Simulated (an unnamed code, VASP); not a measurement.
**LiF in VASP and in the unnamed code**

```
CELL_PARAMETERS angstrom
2.96564 0.00000 0.00000
-1.48282 2.56832 0.00000
0.00000 0.00000 7.35267
ATOMIC_POSITIONS crystal
Li 0.00000 0.50000 0.33333
Li 0.50000 0.00000 0.00000
Li 0.50000 0.50000 0.66667
F 0.50000 0.50000 0.16667
F 0.00000 0.50000 0.83333
F 0.50000 0.00000 0.50000
```

Alike in both runs: task relaxation of cell and atoms; functional PBE; k mesh 12 × 12 × 4; occupations gaussian, width 0.02 eV; no spin polarisation.

|  | VASP | unnamed code |
| --- | --- | --- |
| version | VASP 6.6.1 | unnamed code |
| potentials or method | VASP PAW PBE potentials, release 64 (Li_sv, F) | scalar-relativistic, plane waves, PAW |
| plane-wave cutoff (eV) | 600 | 420 |
| valence electrons in the cell | 30 | 30 |

VASP gave:

```
gap on the k mesh at the Fermi level, each at its own relaxed structure (eV)  : 7.85
relaxed volume (Å³/atom)                                                      : 9.25
relaxed length of the cell vector where the two differ most in proportion (Å) : 2.957
```

Q: What did the unnamed code give for the same quantities?

A: gap on the k mesh at the Fermi level, each at its own relaxed structure (eV): 7.81; relaxed volume (Å³/atom): 9.33; relaxed length of the cell vector where the two differ most in proportion (Å): 2.966.

Noted on VASP's run: the cutoff is under 1.25 times that of the potentials, so the pressure is a little rough.

Cost of the runs:

- unnamed code: 2.8 s of wall time on 4 threads of an Arm Neoverse V2, started by `dft run input.yaml --threads 4 --pin off --max-ram 8192MiB --backend cpu --events-out ev --progress --plain --runs-dir out`.

Each run was timed once on a host shared with other jobs, which can slow it. The unnamed code's time covers its whole relaxation, of 2 steps. The unnamed code was a development build. These times show the scale of the cost.
